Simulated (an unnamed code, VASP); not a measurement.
# CaSe: VASP beside the unnamed code

POSCAR

```
CaSe
1.0
    5.0056779919      0.0000000000      0.0000000000
   -2.5028389960      4.3350443042      0.0000000000
    0.0000000000      0.0000000000      5.8755389764
Ca Se
2 2
Direct
    0.3333333333      0.6666666667      0.2500000000
    0.6666666667      0.3333333333      0.7500000000
    0.6666666667      0.3333333333      0.2500000000
    0.3333333333      0.6666666667      0.7500000000
```

Contents of INCAR.step1:

```
PREC = Accurate ; ENCUT = 520
EDIFF = 1E-5 ; ISMEAR = 0
SIGMA = 0.01 ; LREAL = F
LASPH = T ; NELM = 100
ALGO = Normal ; ISIF = 2
LWAVE = T ; LCHARG = F
NBANDS = 24 ; GGA = PE
KPAR = 2
```

File INCAR.step2:

```
PREC = Accurate ; ENCUT = 520
EDIFF = 1E-6 ; ISMEAR = 0
SIGMA = 0.01 ; LREAL = F
LASPH = T ; NELM = 100
ALGO = Normal ; ISIF = 2
LWAVE = F ; LCHARG = F
GGA = PE ; LHFCALC = T
HFSCREEN = 0.2079 ; PRECFOCK = Normal
NBANDS = 24 ; ISTART = 1
KPAR = 2
```

Contents of KPOINTS:

```
Automatic mesh
0
Gamma
  6 6 2
```

Input for the unnamed code:

```yaml
crystal:
  lattice:
    - [5.0056779919, 0.0, 0.0]
    - [-2.502838996, 4.3350443042, 0.0]
    - [0.0, 0.0, 5.8755389764]
  atoms:
    - { symbol: Ca, position: [0.3333333333, 0.6666666667, 0.25] }
    - { symbol: Ca, position: [0.6666666667, 0.3333333333, 0.75] }
    - { symbol: Se, position: [0.6666666667, 0.3333333333, 0.25] }
    - { symbol: Se, position: [0.3333333333, 0.6666666667, 0.75] }
kpoints:
  mp_grid: { grid: [6, 6, 2] }
hamiltonian:
  xc: hse06
scf:
  occupations: { method: fixed }
  n_extra_bands: 5
output:
  forces: true
  stress: true
  eigenvalues: true
```

Alike in both runs: task single point; functional HSE06; k mesh 6 × 6 × 2; no spin polarisation.

|  | VASP | unnamed code |
| --- | --- | --- |
| version | VASP 6.6.1 | unnamed code |
| potentials or method | VASP PAW PBE potentials, release 64 (Ca_sv, Se) | plane waves, PAW |
| plane-wave cutoff (eV) | 520 | 420 |
| occupations | gaussian, width 0.01 eV | fixed |
| valence electrons in the cell | 32 | 52 |

|  | VASP | unnamed code | unnamed code less VASP |
| --- | --- | --- | --- |
| gap on the k mesh at the Fermi level (eV) | 3.42 | 3.42 | 0.000 |
| pressure (GPa) | 0.4 | 0.4 | -0.04 |
| traceless stress, the component that is largest in VASP (GPa) | 0.25 | 0.26 | +0.008 |

VASP's potentials hold 32 valence electrons a cell and the unnamed code's 52, so a difference there can come from the potentials and not from the codes. The unnamed code's warnings: stress exchange threshold loose, stress scf threshold loose.

The k mesh is coarse, so the values compare programs but aren't converged.

How long it took:

|  | VASP | unnamed code |
| --- | --- | --- |
| wall time | not given | 22 s |
| run on | 2 cores (one MPI rank each) | 4 threads |
| processor | Intel Xeon Platinum 8375C (Ice Lake) | Intel Xeon 6975P-C (Granite Rapids) |
| launch command | `mpirun -np 2 vasp_std > vasp.out` | `dft run input.yaml --threads 4 --pin off --max-ram 3686MiB --backend cpu --events-out ev --progress --plain --runs-dir out` |

Each time is that of a single run on a host shared with other jobs, which can slow it. A time includes anything else that the run computed. The unnamed code was a development build.
